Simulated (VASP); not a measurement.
# AlNi (P4/mmm) in VASP: single point with PBEsol

Aim: the single point of AlNi with PBEsol.

Program: VASP 6.6.1. These are calculated values, not measurements. Logs are shortened: lines on timing, memory, paths and dates and some standing lists are left out, and cuts for length are marked.

### 1 The cell of the first run

Symmetry: P4/mmm, No. 123, tetragonal system. Conventional cell: a = 2.651 Å, b = 2.651 Å, c = 2.881 Å, α = 90.00°, β = 90.00°, γ = 90.00°. Al (site symmetry 4/mmm) has 8 Ni at 2.36 Å and 6 Al at 2.65 to 2.88 Å within 3.1 Å. Within 3.1 Å of Ni (site symmetry 4/mmm) lie 8 Al at 2.36 Å and 6 Ni at 2.65 to 2.88 Å.

### 2 Single point, PBEsol (strain -0.080 along x and y, +0.000 along z)

Contents of INCAR:

```
ALGO     = Normal         # electronic algorithm
EDIFF    = 1E-6           # SCF threshold, eV
ENCUT    = 600            # plane-wave cutoff, eV
GGA      = PS             # functional
GGA_COMPAT= False        
ISIF     = 2              # what is computed and relaxed
ISMEAR   = 0              # smearing method
LASPH    = True           # aspherical terms in the spheres
LCHARG   = False          # write CHGCAR
LREAL    = False          # projectors in reciprocal space
LWAVE    = False          # write WAVECAR
NBANDS   = 14             # bands
NELM     = 120            # most SCF steps
PREC     = Accurate       # precision mode
SIGMA    = 0.15           # smearing width, eV
```

Contents of KPOINTS:

```
k-points
0
Gamma
  16 16 16
```

Contents of POSCAR:

```
AlNi
1.0
    2.6505200000      0.0000000000      0.0000000000
    0.0000000000      2.6505200000      0.0000000000
    0.0000000000      0.0000000000      2.8810000000
Al Ni
1 1
Direct
    0.0000000000      0.0000000000      0.0000000000
    0.5000000000      0.5000000000      0.5000000000
```

Potentials or basis: VASP PAW PBE potentials, release 64 (Al, Ni).

The run is started by

```console
$ cat potpaw_PBE.64/Al/POTCAR potpaw_PBE.64/Ni/POTCAR > POTCAR
$ mpirun -np 1 vasp_std > vasp.out
```

OUTCAR:

```text
EDIFF = 1E-6
   ENCUT = 600
   GGA = PS
   ISIF = 2
   ISMEAR = 0
   LASPH = True
   LREAL = False
   NELM = 120
   PREC = Accurate

 ion  position               nearest neighbor table
   1  0.000  0.000  0.000-   2 2.36   2 2.36   2 2.36   2 2.36   2 2.36   2 2.36   2 2.36   2 2.36

   2  0.500  0.500  0.500-   1 2.36   1 2.36   1 2.36   1 2.36   1 2.36   1 2.36   1 2.36   1 2.36

  LATTYP: Found a simple tetragonal cell.
 ALAT       =     2.6505200000
 C/A-ratio  =     1.0869565217

  Lattice vectors:

 A1 = (   2.6505200000,   0.0000000000,   0.0000000000)
 A2 = (   0.0000000000,   2.6505200000,   0.0000000000)
 A3 = (   0.0000000000,   0.0000000000,   2.8810000000)

Analysis of symmetry for initial positions (statically):
=====================================================================
 Subroutine PRICEL returns:
 Original cell was already a primitive cell.

 Routine SETGRP: Setting up the symmetry group for a
 simple tetragonal supercell.

 Subroutine GETGRP returns: Found 16 space group operations
 (whereof 16 operations were pure point group operations)
 out of a pool of 16 trial point group operations.

The static configuration has the point symmetry D_4h.

Analysis of symmetry for dynamics (positions and initial velocities):
=====================================================================
 Subroutine PRICEL returns:
 Original cell was already a primitive cell.

 Routine SETGRP: Setting up the symmetry group for a
 simple tetragonal supercell.

 Subroutine GETGRP returns: Found 16 space group operations
 (whereof 16 operations were pure point group operations)
 out of a pool of 16 trial point group operations.

The dynamic configuration has the point symmetry D_4h.

 Subroutine INISYM returns: Found 16 space group operations
 (whereof 16 operations are pure point group operations),
 and found     1 'primitive' translations

----------------------------------------------------------------------------------------

                                     Primitive cell

  volume of cell :      20.2398

  direct lattice vectors                    reciprocal lattice vectors
     2.650520000  0.000000000  0.000000000     0.377284457  0.000000000  0.000000000
     0.000000000  2.650520000  0.000000000     0.000000000  0.377284457  0.000000000
     0.000000000  0.000000000  2.881000000     0.000000000  0.000000000  0.347101701

  length of vectors
     2.650520000  2.650520000  2.881000000     0.377284457  0.377284457  0.347101701

  position of ions in fractional coordinates (direct lattice)
     0.000000000  0.000000000  0.000000000
     0.500000000  0.500000000  0.500000000

  ion indices of the primitive-cell ions
   primitive index   ion index
                 1           1
                 2           2

----------------------------------------------------------------------------------------

 KPOINTS: k-points

Automatic generation of k-mesh.
 Grid dimensions read from file:
 generate k-points for:   16   16   16

 Generating k-lattice:

  Cartesian coordinates                     Fractional coordinates (reciprocal lattice)
     0.023580279  0.000000000  0.000000000     0.062500000  0.000000000  0.000000000
     0.000000000  0.023580279  0.000000000     0.000000000  0.062500000  0.000000000
     0.000000000  0.000000000  0.021693856     0.000000000  0.000000000  0.062500000

  Length of vectors
     0.023580279  0.023580279  0.021693856

  Shift w.r.t. Gamma in fractional coordinates (k-lattice)
     0.000000000  0.000000000  0.000000000

 Subroutine IBZKPT returns following result:
 ===========================================

 Found    405 irreducible k-points:

 Following reciprocal coordinates:
            Coordinates               Weight
  0.000000  0.000000  0.000000      1.000000
  0.062500  0.000000  0.000000      4.000000
  0.125000  0.000000  0.000000      4.000000
  0.187500  0.000000  0.000000      4.000000
  0.250000  0.000000  0.000000      4.000000
  0.312500  0.000000  0.000000      4.000000
[... 16 lines left out ...]
  0.437500  0.125000  0.000000      8.000000
  0.500000  0.125000  0.000000      4.000000
 [... further k-points ...]
   k-points           NKPTS =    405   k-points in BZ     NKDIM =    405   number of bands    NBANDS=     14
   number of dos      NEDOS =    301   number of ions     NIONS =      2
   total plane-waves  NPLWV =  13824
   dimension x,y,z NGX =    24 NGY =   24 NGZ =   24
   dimension x,y,z NGXF=    48 NGYF=   48 NGZF=   48
   ions per type =               1   1
   NGX,Y,Z   is equivalent  to a cutoff of  15.05, 15.05, 13.85 a.u.
   NGXF,Y,Z  is equivalent  to a cutoff of  30.11, 30.11, 27.70 a.u.
 SYSTEM =  unknown system
   PREC   = accura    normal or accurate (medium, high low for compatibility)
   ISTART =      0    job   : 0-new  1-cont  2-samecut
   ICHARG =      2    charge: 1-file 2-atom 10-const
   ISPIN  =      1    spin polarized calculation?
   LNONCOLLINEAR =      F non collinear calculations
   LSORBIT =      F    spin-orbit coupling
   LASPH  =      T    aspherical Exc in radial PAW
   ENCUT  =  600.0 eV  44.10 Ry    6.64 a.u.   5.29  5.29  5.75*2*pi/ulx,y,z
   NELM   =    120;   NELMIN=  2; NELMDL= -5     # of ELM steps
   EDIFF  = 0.1E-05   stopping-criterion for ELM
   LREAL  =      F    real-space projection
   EDIFFG = 0.1E-04   stopping-criterion for IOM
   NSW    =      0    number of steps for IOM
   IBRION =     -1    ionic relax: 0-MD 1-quasi-New 2-CG
   NFREE  =      0    steps in history (QN), initial steepest desc. (CG)
   ISIF   =      2    stress and relaxation
   ISYM   =      2    0-nonsym 1-usesym 2-fastsym
   POTIM  = 0.5000    time-step for ionic-motion
   TEBEG  =    0.0;   TEEND  =   0.0 temperature during run
   PSTRESS=    0.0 pullay stress
   NELECT =      13.0000    total number of electrons
   NUPDOWN=      -1.0000    fix difference up-down
   EMIN   =  10.00;   EMAX   =-10.00  energy-range for DOS
   EFERMI =   0.00;   METHOD = LEGACY
   ISMEAR =     0;   SIGMA  =   0.15  broadening in eV -4-tet -1-fermi 0-gaus
   EFERMI_NEDOS =   21; number of points for ismear=-14 and -15
   IALGO  =     38    algorithm
   IMIX   =      4    mixing-type and parameters
     AMIX     =   0.40;   BMIX     =  1.00
     AMIX_MAG =   1.60;   BMIX_MAG =  1.00
  volume/ion in A,a.u.               =      10.12        68.29
  Fermi-wavevector in a.u.,A,eV,Ry     =   1.412497  2.669232 27.145626  1.995147
  Thomas-Fermi vector in A             =   2.534239
   LORBIT       =      0    0 simple, 1 ext, 2 COOP (PROOUT), +10 PAW based schemes
   GGA     = PS    functional components
   LHFCALC =     F    Hartree Fock is set to
   AEXX    =    0.0000 exact exchange contribution
   IVDW    =     0    specifies the selected vdW correction
   LEPSILON=     F    determine dielectric tensor
   LRPA    =     F    only Hartree local field effects (RPA)
 non-spin polarized calculation
 Gauss-broadening in eV      SIGMA  =   0.15
  energy-cutoff  :      600.00
  volume of cell :       20.24
 maximum number of plane-waves:       700
 NGX is ok and might be reduce to    24

 number of electron      13.0000000 magnetization

 Free energy of the ion-electron system (eV)
  ---------------------------------------------------
  ext. energy  EPLUGINS =         0.00000000
  ---------------------------------------------------
  free energy    TOTEN  =       -11.24910719 eV

  energy without entropy =      -11.23948341  energy(sigma->0) =      -11.24429530

 E-fermi :  12.2797     XC(G=0): -13.0022

 val. band max:       12.2789661251   @ k =   0.3750   0.0625   0.1875
 cond. band min:      12.2834308794   @ k =   0.3750   0.3750   0.1250
 fundamental gap:      0.0044647543
 Fermi energy:        12.2797205426

 k-point     1 :       0.0000    0.0000    0.0000
  band No.  band energies     occupation
      1      -0.1451      2.00000
      2       8.0565      2.00000
      3       8.1741      2.00000
      4      10.2729      2.00000
      5      10.2729      2.00000
      6      10.5415      2.00000
      7      16.4056      0.00000
      8      19.6806      0.00000
      9      19.6806      0.00000
     10      20.3962      0.00000
     11      21.3020      0.00000
     12      29.4709      0.00000
     13      34.6075      0.00000
     14      34.6075      0.00000

 k-point     2 :       0.0625    0.0000    0.0000
  band No.  band energies     occupation
      1      -0.0596      2.00000
      2       8.0797      2.00000
      3       8.1840      2.00000
      4      10.2143      2.00000
      5      10.2783      2.00000
      6      10.5026      2.00000
      7      16.5319      0.00000
      8      18.4985      0.00000
      9      19.7867      0.00000
     10      20.5009      0.00000
     11      22.2565      0.00000
     12      29.7874      0.00000
     13      33.4274      0.00000
     14      34.6125      0.00000

 k-point     3 :       0.1250    0.0000    0.0000
  band No.  band energies     occupation
      1       0.1957      2.00000
      2       8.1332      2.00000
      3       8.2130      2.00000
      4      10.0559      2.00000
      5      10.2939      2.00000
      6      10.3948      2.00000
      7      16.8249      0.00000
      8      16.8937      0.00000
      9      20.0967      0.00000
     10      20.5214      0.00000
     11      23.5430      0.00000
     12      30.7367      0.00000
     13      31.6748      0.00000
     14      34.1126      0.00000
[... 324 lines left out ...]
 k-point    23 :       0.4375    0.1250    0.0000
  band No.  band energies     occupation
      1       4.0385      2.00000
      2       6.0965      2.00000
      3       8.8598      2.00000
      4       9.1604      2.00000
      5       9.6138      2.00000
      6      10.2333      2.00000
      7      11.8739      1.99987
      8      19.8775      0.00000
      9      21.2869      0.00000
     10      21.9405      0.00000
     11      24.3179      0.00000
     12      25.1663      0.00000
     13      28.0379      0.00000
     14      31.0517      0.00000

 k-point    24 :       0.5000    0.1250    0.0000
  band No.  band energies     occupation
      1       4.9457      2.00000
      2       5.1876      2.00000
      3       8.8998      2.00000
      4       9.1247      2.00000
      5       9.5864      2.00000
      6      10.2397      2.00000
      7      11.7707      2.00000
      8      20.1118      0.00000
      9      21.8460      0.00000
     10      21.8658      0.00000
     11      23.6603      0.00000
     12      24.9956      0.00000
     13      27.8220      0.00000
     14      31.3511      0.00000

 [... further k-points ...]

------------------------ aborting loop because EDIFF is reached ----------------------------------------

  FORCE on cell =-STRESS in cart. coord.  units (eV):
  Direction    XX          YY          ZZ          XY          YZ          ZX
  --------------------------------------------------------------------------------------
  -------------------------------------------------------------------------------------
  Total        4.8124812      4.8124812      3.8366718      0.0000000      0.0000000      0.0000000
  in kB      380.9554571    380.9554571    303.7104939      0.0000000      0.0000000      0.0000000
  external PRESSURE =     355.2071360 kB  Pullay stress =       0.0000000 kB

 VOLUME and BASIS-vectors are now :
 -----------------------------------------------------------------------------
  energy-cutoff  :      600.00
  volume of cell :       20.24
      direct lattice vectors                 reciprocal lattice vectors
     2.650520000  0.000000000  0.000000000     0.377284457  0.000000000  0.000000000
     0.000000000  2.650520000  0.000000000     0.000000000  0.377284457  0.000000000
     0.000000000  0.000000000  2.881000000     0.000000000  0.000000000  0.347101701

 POSITION                                       TOTAL-FORCE (eV/Angst)
 -----------------------------------------------------------------------------------
      0.00000      0.00000      0.00000         0.000000      0.000000      0.000000
      1.32526      1.32526      1.44050         0.000000      0.000000      0.000000
 -----------------------------------------------------------------------------------
    total drift:                                0.000000      0.000000     -0.000000

  FREE ENERGIE OF THE ION-ELECTRON SYSTEM (eV)
  ---------------------------------------------------
  free  energy   TOTEN  =       -11.2491071863 eV

  energy  without entropy=      -11.2394834063  energy(sigma->0) =      -11.24429530
```

Wall time 65 s (1 thread of Intel Xeon 8481C, shared host); peak memory 0.26 GiB.

Results:

- Free energy: -11.2491 eV
- Pressure: 35.5 GPa
- Band gap on the k mesh: zero (an odd number of electrons rules out a gap without spin polarisation)

Stress tensor (GPa, compression positive):
```
38.10  0.00  0.00
 0.00 38.10  0.00
 0.00  0.00 30.37
```

Levels at points of the mesh, in eV from the Fermi level:
| k point | band 5 | band 6 | band 7 | band 8 | band 9 | band 10 |
| --- | --- | --- | --- | --- | --- | --- |
| (0.00, 0.00, 0.00) | -2.01 | -1.74 | 4.13 | 7.40 | 7.40 | 8.12 |
| (0.50, 0.00, 0.00) | -2.62 | -1.86 | -0.50 | 8.27 | 9.00 | 11.26 |
| (0.50, 0.50, 0.00) | -2.91 | -2.91 | -1.10 | 2.34 | 3.95 | 12.80 |
| (0.00, 0.00, 0.50) | -2.62 | -1.67 | -1.27 | 8.51 | 11.69 | 11.69 |
| (0.50, 0.00, 0.50) | -2.53 | -2.43 | -1.40 | 1.58 | 3.04 | 15.12 |
| (0.50, 0.50, 0.50) | -1.08 | 1.68 | 1.95 | 1.95 | 4.92 | 4.92 |

Caveat: the cell differs from its parent crystal (strain -0.080 along x and y, +0.000 along z); the stress differs along the axes, from 30 to 38 GPa; the PAW data sets were made with another functional, which shifts forces and pressure a little. Spin polarisation is off, so any magnetic state and its effect on volume and gap are missing.
